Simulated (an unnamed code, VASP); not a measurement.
**One calculation of GaH3O3, two programs**

POSCAR

```
GaH3O3
1.0
    5.2816123101      3.0493402890      2.1286056480
   -5.2816123101      3.0493402890      2.1286056480
    0.0000000000     -6.0986805780      2.1286056480
Ga H O
4 12 12
Direct
    0.5000000000      0.0000000000      0.0000000000
    0.5000000000      0.5000000000      0.5000000000
    0.0000000000      0.5000000000      0.0000000000
    0.0000000000      0.0000000000      0.5000000000
    0.1838813400      0.7319073800      0.5494707400
    0.9572760900      0.6560485200      0.6994291400
    0.0427239100      0.3439514800      0.3005708600
    0.8161186600      0.2680926200      0.4505292600
    0.2680926200      0.4505292600      0.8161186600
    0.3439514800      0.3005708600      0.0427239100
    0.6560485200      0.6994291400      0.9572760900
    0.7319073800      0.5494707400      0.1838813400
    0.6994291400      0.9572760900      0.6560485200
    0.5494707400      0.1838813400      0.7319073800
    0.4505292600      0.8161186600      0.2680926200
    0.3005708600      0.0427239100      0.3439514800
    0.1808370300      0.8598668700      0.6844843600
    0.8242715600      0.5148875800      0.6924183800
    0.1757284400      0.4851124200      0.3075816200
    0.8191629700      0.1401331300      0.3155156400
    0.1401331300      0.3155156400      0.8191629700
    0.4851124200      0.3075816200      0.1757284400
    0.5148875800      0.6924183800      0.8242715600
    0.8598668700      0.6844843600      0.1808370300
    0.6924183800      0.8242715600      0.5148875800
    0.6844843600      0.1808370300      0.8598668700
    0.3155156400      0.8191629700      0.1401331300
    0.3075816200      0.1757284400      0.4851124200
```

The input INCAR.step1:

```
PREC = Accurate
ENCUT = 520
ISMEAR = -1
SIGMA = 0.02
LREAL = Auto
LASPH = T
NELM = 100
NBANDS = 88
GGA = PE
ALGO = Normal
EDIFF = 1E-4
LWAVE = T
LCHARG = F
```

File INCAR.step2:

```
PREC = Accurate
ENCUT = 520
EDIFF = 1E-8
ISMEAR = -1
SIGMA = 0.02
LREAL = Auto
LASPH = T
NELM = 100
ALGO = Normal
ISIF = 2
LWAVE = F
LCHARG = F
METAGGA = R2SCAN
LMIXTAU = T
LEFG = T
NBANDS = 88
ISTART = 1
```

Contents of KPOINTS:

```
regular mesh
0
Gamma
  4 4 4
```

Input for the unnamed code:

```yaml
crystal:
  lattice:
    - [5.2816123101, 3.049340289, 2.128605648]
    - [-5.2816123101, 3.049340289, 2.128605648]
    - [0.0, -6.098680578, 2.128605648]
  atoms:
    - { symbol: Ga, position: [0.5, 0.0, 0.0] }
    - { symbol: Ga, position: [0.5, 0.5, 0.5] }
    - { symbol: Ga, position: [0.0, 0.5, 0.0] }
    - { symbol: Ga, position: [0.0, 0.0, 0.5] }
    - { symbol: H, position: [0.18388134, 0.73190738, 0.54947074] }
    - { symbol: H, position: [0.95727609, 0.65604852, 0.69942914] }
    - { symbol: H, position: [0.04272391, 0.34395148, 0.30057086] }
    - { symbol: H, position: [0.81611866, 0.26809262, 0.45052926] }
    - { symbol: H, position: [0.26809262, 0.45052926, 0.81611866] }
    - { symbol: H, position: [0.34395148, 0.30057086, 0.04272391] }
    - { symbol: H, position: [0.65604852, 0.69942914, 0.95727609] }
    - { symbol: H, position: [0.73190738, 0.54947074, 0.18388134] }
    - { symbol: H, position: [0.69942914, 0.95727609, 0.65604852] }
    - { symbol: H, position: [0.54947074, 0.18388134, 0.73190738] }
    - { symbol: H, position: [0.45052926, 0.81611866, 0.26809262] }
    - { symbol: H, position: [0.30057086, 0.04272391, 0.34395148] }
    - { symbol: O, position: [0.18083703, 0.85986687, 0.68448436] }
    - { symbol: O, position: [0.82427156, 0.51488758, 0.69241838] }
    - { symbol: O, position: [0.17572844, 0.48511242, 0.30758162] }
    - { symbol: O, position: [0.81916297, 0.14013313, 0.31551564] }
    - { symbol: O, position: [0.14013313, 0.31551564, 0.81916297] }
    - { symbol: O, position: [0.48511242, 0.30758162, 0.17572844] }
    - { symbol: O, position: [0.51488758, 0.69241838, 0.82427156] }
    - { symbol: O, position: [0.85986687, 0.68448436, 0.18083703] }
    - { symbol: O, position: [0.69241838, 0.82427156, 0.51488758] }
    - { symbol: O, position: [0.68448436, 0.18083703, 0.85986687] }
    - { symbol: O, position: [0.31551564, 0.81916297, 0.14013313] }
    - { symbol: O, position: [0.30758162, 0.17572844, 0.48511242] }
kpoints:
  mp_grid: { grid: [4, 4, 4] }
scf:
  occupations: { method: fermi_dirac, width: 0.02 }
hamiltonian:
  xc: r2scan
  pseudopotentials: { kind: paw }
output:
  forces: true
  stress: true
  populations: true
  efg:
    quadrupole_moments_barn: { Ga: 0.107, H: 0.00285783, O: -0.02558 }
    contact_densities: true
```

Alike in both runs: task electric field gradients; functional r2SCAN; k mesh 4 × 4 × 4; occupations fermi-dirac, width 0.02 eV; no spin polarisation.

|  | VASP | unnamed code |
| --- | --- | --- |
| version | VASP 6.6.1 | unnamed code |
| potentials or method | VASP PAW PBE potentials, release 64 (Ga_d, H, O) | plane-wave PAW, scalar-relativistic |
| plane-wave cutoff (eV) | 520 | 500 |
| valence electrons in the cell | 136 | 136 |

```csv
,VASP,unnamed code,unnamed code less VASP
gap on the k mesh at the Fermi level (eV),4.92,4.91,-0.003
pressure (GPa),0.1,-0.6,-0.65
"traceless stress, the component that is largest in VASP (GPa)",0.02,-0.07,-0.093
rms of the force components (eV/Å),0.007,0.063,+0.0567
size of Vzz on the site where it differs most (V/Å²),87.4,89.7,+2.25
```

VASP's potentials were made for PBE, not for r2SCAN. Atom by atom the forces differ by 0.065 eV/Å (rms over components).

Time and hardware:

|  | unnamed code | VASP |
| --- | --- | --- |
| wall time | 57 s | not given |
| run on | 1 thread | 1 core |
| processor | Arm Neoverse V1 | AMD EPYC 9R45 (Zen 5) |
| launch command | `dft run input.yaml --threads 1 --pin off --max-ram 2560MiB --backend cpu --events-out ev --progress --plain --runs-dir out` | `mpirun -np 1 vasp_std > vasp.out` |

Each time is that of a single run on a shared host, so it is rough. A run may also have computed things that aren't shown. The unnamed code was a development build.
